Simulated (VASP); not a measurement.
# Al4C in VASP: further runs

Runs on Al4C. Level: PBE. Tasks: single point.

All numbers are computed with VASP 6.6.1; they aren't measurements. Logs are shortened: lines on timing, memory, paths and dates and some standing lists are left out, and cuts for length are marked.

**1. The cell of the first run**

The cell holds a slab with vacuum, 5 atoms: a = 2.857 Å, b = 4.040 Å, c = 19.743 Å, α = 90.00°, β = 90.00°, γ = 90.00°.

**2. Single point, PBE**

INCAR

```
PREC     = Accurate       # precision mode
ENCUT    = 520            # plane-wave cutoff, eV
EDIFF    = 1E-6           # SCF threshold, eV
ISMEAR   = 0              # smearing method
SIGMA    = 0.1            # smearing width, eV
LREAL    = F              # projectors in reciprocal space
LASPH    = T              # aspherical terms in the spheres
NELM     = 120            # most SCF steps
ALGO     = Normal         # electronic algorithm
ISIF     = 2              # what is computed and relaxed
LWAVE    = F              # write WAVECAR
LCHARG   = F              # write CHGCAR
LDIPOL   = T            
IDIPOL   = 3            
DIPOL    = 0.5 0.5 0.351
GGA      = PE             # functional
NBANDS   = 16             # bands
GGA_COMPAT= F            
NELMDL   = -8
```

KPOINTS

```
regular mesh
0
Gamma
  9 7 1
```

POSCAR

```
Al4C
1.0
    2.8567582919      0.0000000000      0.0000000000
    0.0000000000      4.0400663209      0.0000000000
    0.0000000000      0.0000000000     19.7432786534
Al C
4 1
Direct
    0.5000000000      0.5000000000      0.2026005949
    0.0000000000      0.0000000000      0.2749482111
    0.5000000000      0.5000000000      0.3495466412
    0.0000000000      0.0000000000      0.4175232897
    0.0000000000      0.2000000000      0.5079430700
```

Potentials or basis: VASP PAW PBE potentials, release 64 (Al, C).

Command:

```console
$ cat potpaw_PBE.64/Al/POTCAR potpaw_PBE.64/C/POTCAR > POTCAR
$ mpirun -np 1 vasp_std > vasp.out
```

OUTCAR:

```text
PREC = Accurate
   ENCUT = 520
   EDIFF = 1E-6
   ISMEAR = 0
   LREAL = F
   LASPH = T
   NELM = 120
   ISIF = 2
   GGA = PE
   NELMDL = -8

 ion  position               nearest neighbor table
   1  0.500  0.500  0.203-   2 2.86   2 2.86   2 2.86   2 2.86   3 2.90
   2  0.000  0.000  0.275-   4 2.81   1 2.86   1 2.86   1 2.86   1 2.86   3 2.88   3 2.88   3 2.88
                             3 2.88
   3  0.500  0.500  0.350-   4 2.81   4 2.81   4 2.81   4 2.81   2 2.88   2 2.88   2 2.88   2 2.88
                             1 2.90
   4  0.000  0.000  0.418-   5 1.96   3 2.81   3 2.81   3 2.81   3 2.81   2 2.81
   5  0.000  0.200  0.508-   4 1.96

  LATTYP: Found a simple orthorhombic cell.
 ALAT       =     2.8567582919
 B/A-ratio  =     1.4142135624
 C/A-ratio  =     6.9110777448

  Lattice vectors:

 A1 = (   2.8567582919,   0.0000000000,   0.0000000000)
 A2 = (   0.0000000000,   4.0400663209,   0.0000000000)
 A3 = (   0.0000000000,   0.0000000000,  19.7432786534)

Analysis of symmetry for initial positions (statically):
=====================================================================
 Subroutine PRICEL returns:
 Original cell was already a primitive cell.

 Routine SETGRP: Setting up the symmetry group for a
 simple orthorhombic supercell.

 Subroutine GETGRP returns: Found  2 space group operations
 (whereof  2 operations were pure point group operations)
 out of a pool of  8 trial point group operations.

The static configuration has the point symmetry C_1h.

Analysis of symmetry for dynamics (positions and initial velocities):
=====================================================================
 Subroutine PRICEL returns:
 Original cell was already a primitive cell.

 Routine SETGRP: Setting up the symmetry group for a
 simple orthorhombic supercell.

 Subroutine GETGRP returns: Found  2 space group operations
 (whereof  2 operations were pure point group operations)
 out of a pool of  8 trial point group operations.

The dynamic configuration has the point symmetry C_1h.

 Subroutine INISYM returns: Found  2 space group operations
 (whereof  2 operations are pure point group operations),
 and found     1 'primitive' translations

----------------------------------------------------------------------------------------

                                     Primitive cell

  volume of cell :     227.8669

  direct lattice vectors                    reciprocal lattice vectors
     2.856758292  0.000000000  0.000000000     0.350047116  0.000000000  0.000000000
     0.000000000  4.040066321  0.000000000     0.000000000  0.247520689  0.000000000
     0.000000000  0.000000000 19.743278653     0.000000000  0.000000000  0.050650149

  length of vectors
     2.856758292  4.040066321 19.743278653     0.350047116  0.247520689  0.050650149

  position of ions in fractional coordinates (direct lattice)
     0.500000000  0.500000000  0.202600595
     0.000000000  0.000000000  0.274948211
     0.500000000  0.500000000  0.349546641
     0.000000000  0.000000000  0.417523290
     0.000000000  0.200000000  0.507943070

  ion indices of the primitive-cell ions
   primitive index   ion index
                 1           1
                 2           2
                 3           3
                 4           4
                 5           5

----------------------------------------------------------------------------------------

 KPOINTS: regular mesh

Automatic generation of k-mesh.
 Grid dimensions read from file:
 generate k-points for:    9    7    1

 Generating k-lattice:

  Cartesian coordinates                     Fractional coordinates (reciprocal lattice)
     0.038894124  0.000000000  0.000000000     0.111111111  0.000000000  0.000000000
     0.000000000  0.035360098  0.000000000     0.000000000  0.142857143  0.000000000
     0.000000000  0.000000000  0.050650149     0.000000000  0.000000000  1.000000000

  Length of vectors
     0.038894124  0.035360098  0.050650149

  Shift w.r.t. Gamma in fractional coordinates (k-lattice)
     0.000000000  0.000000000  0.000000000

 Subroutine IBZKPT returns following result:
 ===========================================

 Found     20 irreducible k-points:

 Following reciprocal coordinates:
            Coordinates               Weight
  0.000000  0.000000  0.000000      1.000000
  0.111111  0.000000  0.000000      2.000000
  0.222222  0.000000  0.000000      2.000000
  0.333333  0.000000  0.000000      2.000000
  0.444444  0.000000  0.000000      2.000000
  0.000000  0.142857  0.000000      2.000000
[... 12 lines left out ...]
  0.333333  0.428571  0.000000      4.000000
  0.444444  0.428571  0.000000      4.000000
   k-points           NKPTS =     20   k-points in BZ     NKDIM =     20   number of bands    NBANDS=     16
   number of dos      NEDOS =    301   number of ions     NIONS =      5
   total plane-waves  NPLWV = 108000
   dimension x,y,z NGX =    24 NGY =   30 NGZ =  150
   dimension x,y,z NGXF=    48 NGYF=   60 NGZF=  300
   ions per type =               4   1
   NGX,Y,Z   is equivalent  to a cutoff of  13.97, 12.34, 12.63 a.u.
   NGXF,Y,Z  is equivalent  to a cutoff of  27.93, 24.69, 25.26 a.u.
 SYSTEM =  unknown system
   PREC   = accura    normal or accurate (medium, high low for compatibility)
   ISTART =      0    job   : 0-new  1-cont  2-samecut
   ICHARG =      2    charge: 1-file 2-atom 10-const
   ISPIN  =      1    spin polarized calculation?
   LNONCOLLINEAR =      F non collinear calculations
   LSORBIT =      F    spin-orbit coupling
   LASPH  =      T    aspherical Exc in radial PAW
   ENCUT  =  520.0 eV  38.22 Ry    6.18 a.u.   5.31  7.51 36.71*2*pi/ulx,y,z
   NELM   =    120;   NELMIN=  2; NELMDL= -8     # of ELM steps
   EDIFF  = 0.1E-05   stopping-criterion for ELM
   LREAL  =      F    real-space projection
   EDIFFG = 0.1E-04   stopping-criterion for IOM
   NSW    =      0    number of steps for IOM
   IBRION =     -1    ionic relax: 0-MD 1-quasi-New 2-CG
   NFREE  =      0    steps in history (QN), initial steepest desc. (CG)
   ISIF   =      2    stress and relaxation
   ISYM   =      2    0-nonsym 1-usesym 2-fastsym
   POTIM  = 0.5000    time-step for ionic-motion
   TEBEG  =    0.0;   TEEND  =   0.0 temperature during run
   PSTRESS=    0.0 pullay stress
   NELECT =      16.0000    total number of electrons
   NUPDOWN=      -1.0000    fix difference up-down
   EMIN   =  10.00;   EMAX   =-10.00  energy-range for DOS
   EFERMI =   0.00;   METHOD = LEGACY
   ISMEAR =     0;   SIGMA  =   0.10  broadening in eV -4-tet -1-fermi 0-gaus
   EFERMI_NEDOS =   21; number of points for ismear=-14 and -15
   IALGO  =     38    algorithm
   IMIX   =      4    mixing-type and parameters
     AMIX     =   0.40;   BMIX     =  1.00
     AMIX_MAG =   1.60;   BMIX_MAG =  1.00
  volume/ion in A,a.u.               =      45.57       307.54
  Fermi-wavevector in a.u.,A,eV,Ry     =   0.675390  1.276301  6.206314  0.456151
  Thomas-Fermi vector in A             =   1.752391
   LORBIT       =      0    0 simple, 1 ext, 2 COOP (PROOUT), +10 PAW based schemes
   GGA     = PE    functional components
   LHFCALC =     F    Hartree Fock is set to
   AEXX    =    0.0000 exact exchange contribution
   IVDW    =     0    specifies the selected vdW correction
   LEPSILON=     F    determine dielectric tensor
   LRPA    =     F    only Hartree local field effects (RPA)
 non-spin polarized calculation
 Gauss-broadening in eV      SIGMA  =   0.10
  energy-cutoff  :      520.00
  volume of cell :      227.87
 maximum number of plane-waves:      6163
 NGX is ok and might be reduce to    24
   NGX = 11   NGY = 15   NGZ = 73

 number of electron      16.0000000 magnetization

 dipolmoment           0.000000      0.000000      0.189479 electrons x Angstroem

 Free energy of the ion-electron system (eV)
  ---------------------------------------------------
  ext. energy  EPLUGINS =         0.00000000
  ---------------------------------------------------
  free energy    TOTEN  =       -17.52190184 eV

  energy without entropy =      -17.50495339  energy(sigma->0) =      -17.51342762

 E-fermi :  -1.1302     XC(G=0):  -4.5147

 val. band max:       -1.1360596011   @ k =   0.2222   0.1429   0.0000
 cond. band min:      -1.1177035474   @ k =   0.1111   0.0000   0.0000
 fundamental gap:      0.0183560537
 Fermi energy:        -1.1301789835

 k-point     1 :       0.0000    0.0000    0.0000
  band No.  band energies     occupation
      1     -11.6658      2.00000
      2     -10.7549      2.00000
      3      -8.4573      2.00000
      4      -5.0415      2.00000
      5      -3.2276      2.00000
      6      -2.5234      2.00000
[... 8 lines left out ...]
     15       3.9206      0.00000
     16       4.7230      0.00000

 k-point     2 :       0.1111    0.0000    0.0000
  band No.  band energies     occupation
      1     -11.4733      2.00000
      2     -10.5810      2.00000
      3      -8.2527      2.00000
      4      -4.8410      2.00000
      5      -3.0255      2.00000
      6      -2.3690      2.00000
[... 8 lines left out ...]
     15       3.1695      0.00000
     16       4.3638      0.00000

 k-point     3 :       0.2222    0.0000    0.0000
  band No.  band energies     occupation
      1     -10.9326      2.00000
      2     -10.0541      2.00000
      3      -7.6424      2.00000
      4      -4.2551      2.00000
      5      -2.4239      2.00000
      6      -1.9655      2.00000
[... 8 lines left out ...]
     15       3.1159      0.00000
     16       3.8228      0.00000
[... 286 lines left out ...]
 k-point    19 :       0.3333    0.4286    0.0000
  band No.  band energies     occupation
      1      -9.8886      2.00000
      2      -7.6567      2.00000
      3      -6.4715      2.00000
      4      -5.1758      2.00000
      5      -4.0836      2.00000
      6      -2.3531      2.00000
[... 8 lines left out ...]
     15       2.8996      0.00000
     16       4.1086      0.00000

 k-point    20 :       0.4444    0.4286    0.0000
  band No.  band energies     occupation
      1      -9.4535      2.00000
      2      -6.1914      2.00000
      3      -5.0406      2.00000
      4      -4.3226      2.00000
      5      -3.8498      2.00000
      6      -3.2007      2.00000
[... 8 lines left out ...]
     15       2.0900      0.00000
     16       3.7656      0.00000

------------------------ aborting loop because EDIFF is reached ----------------------------------------

 vacuum level on the upper side and lower side of the slab       (xc-potential included)         1.431        -1.461

  FORCE on cell =-STRESS in cart. coord.  units (eV):
  Direction    XX          YY          ZZ          XY          YZ          ZX
  --------------------------------------------------------------------------------------
  -------------------------------------------------------------------------------------
  Total       -4.2382422     -0.5660101     -0.7612617      0.0000000      0.1710547      0.0000000
  in kB      -29.7999190     -3.9797288     -5.3525813      0.0000000      1.2027192      0.0000000
  external PRESSURE =     -13.0440764 kB  Pullay stress =       0.0000000 kB

 VOLUME and BASIS-vectors are now :
 -----------------------------------------------------------------------------
  energy-cutoff  :      520.00
  volume of cell :      227.87
      direct lattice vectors                 reciprocal lattice vectors
     2.856758292  0.000000000  0.000000000     0.350047116  0.000000000  0.000000000
     0.000000000  4.040066321  0.000000000     0.000000000  0.247520689  0.000000000
     0.000000000  0.000000000 19.743278653     0.000000000  0.000000000  0.050650149

 POSITION                                       TOTAL-FORCE (eV/Angst)
 -----------------------------------------------------------------------------------
      1.42838      2.02003      4.00000         0.000000      0.087231      0.343291
      0.00000      0.00000      5.42838         0.000000     -0.026856     -0.216694
      1.42838      2.02003      6.90120         0.000000      0.110354     -0.042626
      0.00000      0.00000      8.24328         0.000000     -0.514594     -0.096291
      0.00000      0.80801     10.02846         0.000000      0.343865      0.012321
 -----------------------------------------------------------------------------------
    total drift:                               -0.000000     -0.000007     -0.000071

  FREE ENERGIE OF THE ION-ELECTRON SYSTEM (eV)
  ---------------------------------------------------
  free  energy   TOTEN  =       -17.5219018417 eV

  energy  without entropy=      -17.5049533903  energy(sigma->0) =      -17.51342762

 vacuum level on the upper side and lower side of the slab         5.753         2.747
```

It took 3.7 min on 1 thread of Intel Xeon 8259CL, shared host; peak memory 0.35 GiB.

Results:

| Quantity | Value |
| --- | --- |
| Free energy | -17.5219 eV |
| Largest force | 0.524 eV/Å |
| Band gap on the k mesh | zero (bands 8 and 9 overlap by 0.85 eV) |

Forces on the atoms (eV/Å):
```
Al   0.000  0.087  0.343
Al   0.000 -0.027 -0.217
Al   0.000  0.110 -0.043
Al   0.000 -0.515 -0.096
C    0.000  0.344  0.012
```

**3. Single point, PBE**

INCAR

```
SYSTEM = Al4C
PREC = Accurate ; ENCUT = 520
EDIFF = 1E-6 ; ISMEAR = 0
SIGMA = 0.1 ; LREAL = .False.
LASPH = .True. ; NELM = 120
ALGO = Normal ; ISIF = 2
LWAVE = .False. ; LCHARG = .False.
LDIPOL = .True. ; IDIPOL = 3
DIPOL = 0.5 0.5 0.349 ; GGA = PE
NBANDS = 16 ; GGA_COMPAT = .False.
NELMDL = -8
```

KPOINTS

```
Automatic mesh
0
Gamma
  9 7 1
  0 0 0
```

Edit POSCAR of step 2 so:

```diff
@@ -12,2 +12,2 @@
     0.0000000000      0.0000000000      0.4175232897
-    0.0000000000      0.2000000000      0.5079430700
+    0.3333333333      0.0000000000      0.4998690758
```

Potentials or basis: VASP PAW PBE potentials, release 64 (Al, C).

Command:

```console
$ cat potpaw_PBE.64/Al/POTCAR potpaw_PBE.64/C/POTCAR > POTCAR
$ mpirun -np 1 vasp_std > vasp.out
```

Wall time 3.8 min (1 thread of Intel Xeon 8259CL, shared host); peak memory 0.35 GiB.

It converged, with:

```yaml
Free_energy: -18.0519 eV
Largest_force: 1.787 eV/Å
Band_gap_on_the_k_mesh: zero (bands 8 and 9 overlap by 1.25 eV)
```

Forces on the atoms (eV/Å):
```
Al   0.001  0.000  0.294
Al  -0.017  0.000 -0.134
Al  -0.084  0.000 -0.056
Al  -1.687  0.000 -0.105
C    1.787  0.000  0.001
```

Levels at points of the mesh, in eV from the Fermi level:
```
           k point  band 4  band 5  band 6  band 7  band 8  band 9  band 10  band 11  band 12  band 13
(0.00, 0.00, 0.00)   -3.65   -2.06   -1.17   -0.49   -0.38    0.79     1.09     2.22     2.74     4.02
```

**4. Single point, PBE**

INCAR

```
SYSTEM = Al4C
  ALGO = Normal
  DIPOL = 0.5 0.5 0.333
  EDIFF = 1E-6
  ENCUT = 520
  GGA = PE
  GGA_COMPAT = .False.
  IDIPOL = 3
  ISIF = 2
  ISMEAR = 0
  LASPH = .True.
  LCHARG = .False.
  LDIPOL = .True.
  LREAL = .False.
  LWAVE = .False.
  NBANDS = 16
  NELM = 120
  NELMDL = -8
  PREC = Accurate
  SIGMA = 0.1
```

KPOINTS

```
k-points
0
Gamma
  9 7 1
  0 0 0
```

Edit POSCAR of step 3 so:

```diff
@@ -12,2 +12,2 @@
     0.0000000000      0.0000000000      0.4175232897
-    0.3333333333      0.0000000000      0.4998690758
+    0.0000000000      0.4000000000      0.4188673637
```

Command:

```console
$ cat potpaw_PBE.64/Al/POTCAR potpaw_PBE.64/C/POTCAR > POTCAR
$ mpirun -np 1 vasp_std > vasp.out
```

Run time: 4.1 min. Hardware: 1 thread of Intel Xeon 8259CL, shared host; peak memory 0.35 GiB.

The run converged. Its results:

- Free energy: -19.5724 eV
- Largest force: 10.004 eV/Å
- Band gap on the k mesh: zero (bands 8 and 9 overlap by 1.25 eV)

Forces on the atoms (eV/Å):
```
Al   0.000 -0.166  0.437
Al   0.000 -0.161 -0.560
Al   0.000  0.030  0.149
Al   0.000 -9.708 -0.029
C    0.000 10.004  0.003
```

Levels at points of the mesh, in eV from the Fermi level:
| k point | band 6 | band 7 | band 8 | band 9 | band 10 | band 11 |
| --- | --- | --- | --- | --- | --- | --- |
| (0.00, 0.00, 0.00) | -2.17 | -1.10 | 0.30 | 0.42 | 1.14 | 2.19 |

**5. Overview**

```csv
cell,gap on the mesh (eV),largest force (eV/Å)
"as given, atomic positions A",none,0.52
"as given, atomic positions B",none,1.79
"as given, atomic positions C",none,10.00
```

Alike in all rows: task single point; level PBE; potentials or basis VASP PAW PBE potentials, release 64 (Al, C); no spin polarisation; k mesh 9 × 7 × 1; cutoff (eV) 520; smearing gaussian 0.1 eV.

Absolute energies hang on the potentials; compare differences alone.
